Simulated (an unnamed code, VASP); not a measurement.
Ba2HfO4: VASP beside the unnamed code

```
Ba Hf O
1.0
     6.36059    0.00000    0.00000
     0.00000    6.36059    0.00000
     0.00000    0.00000    3.49319
Ba Hf O
2 1 4
Direct
  0.50000 0.00000 0.50000
  0.00000 0.50000 0.50000
  0.00000 0.00000 0.00000
  0.22176 0.77824 0.00000
  0.22176 0.22176 0.00000
  0.77824 0.77824 0.00000
  0.77824 0.22176 0.00000
```

Alike in both runs: task single point; functional r2SCAN; dispersion rVV10; k mesh 4 × 4 × 8; occupations fermi-dirac, width 0.03 eV; no spin polarisation.

|  | VASP | unnamed code |
| --- | --- | --- |
| version | VASP 6.6.1 | unnamed code |
| potentials or method | VASP PAW PBE potentials, release 64 (Ba_sv, Hf_pv, O) | plane waves, PAW |
| plane-wave cutoff (eV) | 660 | 500 |
| valence electrons in the cell | 54 | 70 |

```tsv
	VASP	unnamed code	unnamed code less VASP
pressure (GPa)	0.7	0.1	-0.60
traceless stress, the component that is largest in VASP (GPa)	0.56	-0.11	-0.663
rms of the force components (eV/Å)	0.066	0.003	-0.0633
```

VASP's potentials were made for PBE, not for r2SCAN. Atom by atom the forces differ by 0.063 eV/Å (rms over components). VASP's potentials hold 54 valence electrons a cell and the unnamed code's 70, so a difference there can come from the potentials and not from the codes.

Spin-orbit coupling is off throughout.

Cost of the runs:

|  | VASP | unnamed code |
| --- | --- | --- |
| wall time | not given | 13 s |
| run on | 1 core | 4 threads |
| processor | virtual AMD Turin | Arm Neoverse V2 |
| launch command | `mpirun -np 1 vasp_std > vasp.out` | `dft run input.yaml --threads 4 --pin off --max-ram 4608MiB --backend cpu --events-out ev --progress --plain --runs-dir out` |

Each run was timed once on a host shared with other jobs, which can slow it. A run may also have computed things that aren't shown. The unnamed code was a development build. These times show the scale of the cost.
